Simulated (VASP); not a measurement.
Set up this calculation in VASP 6.6.1, as the native input.

* Task: single point
* Functional: r2SCAN
* Potentials or basis: VASP PAW PBE potentials, release 64 (Co, O)
* Cutoff: 660 eV
* k mesh: 8 × 8 × 8
* Occupations: gaussian, width 0.05 eV
* Spin: collinear spin, ferromagnetic start
* Starting moments: [2.93, 0.2] μB
* Hubbard terms: Co d U = 4.0 eV
* Dipole correction: no
* Further INCAR settings: ALGO = Normal; EDIFF = 1e-06; NBANDS = 18

Crystal: CoO.

```
Co O
1.0
     0.00000    2.13150    2.13150
     2.13150    0.00000    2.13150
     2.13150    2.13150    0.00000
Co O
1 1
Cartesian
  0.0000 0.0000 0.0000
  2.1315 2.1315 2.1315
```

These files were run (other wordings do the same):

POSCAR

```
CoO
1.0
    0.0000000000      2.1315016600      2.1315016600
    2.1315016600      0.0000000000      2.1315016600
    2.1315016600      2.1315016600      0.0000000000
Co O
1 1
Direct
    0.0000000000      0.0000000000      0.0000000000
    0.5000000000      0.5000000000      0.5000000000
```

INCAR.step1

```
ALGO = Normal
EDIFF = 1E-5
ENCUT = 660
GGA = PE
GGA_COMPAT = F
ISMEAR = 0
ISPIN = 2
LASPH = T
LCHARG = F
LDAU = T
LDAUJ = 0 0
LDAUL = 2 -1
LDAUTYPE = 2
LDAUU = 4 0
LMAXMIX = 4
LREAL = F
LWAVE = T
MAGMOM = 2.93 0.2
NBANDS = 18
NELM = 200
PREC = Accurate
SIGMA = 0.05
```

INCAR.step2

```
ALGO = Normal
EDIFF = 1E-6
ENCUT = 660
GGA_COMPAT = F
ISIF = 2
ISMEAR = 0
ISPIN = 2
ISTART = 1
LASPH = T
LCHARG = T
LDAU = T
LDAUJ = 0 0
LDAUL = 2 -1
LDAUPRINT = 1
LDAUTYPE = 2
LDAUU = 4 0
LELF = T
LMAXMIX = 4
LMIXTAU = T
LORBIT = 11
LREAL = F
LVHAR = T
LWAVE = F
MAGMOM = 2.93 0.2
METAGGA = R2SCAN
NBANDS = 18
NELM = 200
PREC = Accurate
SIGMA = 0.05
```

KPOINTS

```
k-points
0
Gamma
  8 8 8
```

Potentials or basis: VASP PAW PBE potentials, release 64 (Co, O).

Run with:

```bash
$ cat potpaw_PBE.64/Co/POTCAR potpaw_PBE.64/O/POTCAR > POTCAR
$ cp INCAR.step1 INCAR
$ mpirun -np 1 vasp_std > vasp.out
$ cp INCAR.step2 INCAR
$ mpirun -np 1 vasp_std > vasp.out
```

Results of the run:

```yaml
Pressure: -8.0 GPa
Band_gap_on_the_k_mesh: zero (filled and empty bands overlap)
Net_moment: 3.00 μB per cell
Site_moments: Co +2.80; O +0.22 μB
Valence_electrons_inside_the_program's_atomic_spheres: Co 7.79; O 5.04
```

Caveat: the cell stands under tension; the PAW data sets were made with another functional, which shifts forces and pressure a little; a cell with one magnetic atom can't hold antiferromagnetic order, which such compounds often take.

Wall time 3.9 min on 1 thread of Intel Xeon 8481C, with other jobs on the host, peak memory 0.2 GiB.
